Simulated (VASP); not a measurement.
BW16 (a cell with a defect), 17 atoms in the cell. The cell holds a defect, 17 atoms: a = 6.320 Å, b = 6.320 Å, c = 6.320 Å, α = 90.00°, β = 90.00°, γ = 90.00°. 

* Program: VASP 6.6.1
* Task: relaxation of the atoms
* Functional: PBE
* Potentials or basis: VASP PAW PBE potentials, release 64 (W_sv, B)
* Cutoff: 520 eV
* k mesh: 2 × 2 × 2
* Occupations: fermi-dirac, width 0.1 eV
* Spin: no spin polarisation
* Dipole correction: no
* Further INCAR settings: LREAL = Auto; ALGO = Normal; EDIFF = 1e-07; IBRION = 2; EDIFFG = -0.08; NSW = 45

Potentials or basis: VASP PAW PBE potentials, release 64 (W_sv, B).

Launch:

```bash
$ cat potpaw_PBE.64/W_sv/POTCAR potpaw_PBE.64/B/POTCAR > POTCAR
$ mpirun -np 4 vasp_std > vasp.out
```

Hardware: 4 MPI ranks on AMD EPYC 7R43 64-Core Processor (Zen 3), with other jobs on the host.

Estimate the wall time of this run.

Wall time 110 min on 4 MPI ranks on AMD EPYC 7R43 64-Core Processor (Zen 3), with other jobs on the host, peak memory 0.26 GiB a rank. Counts: scf iterations 381, k points 8, ion steps 41.
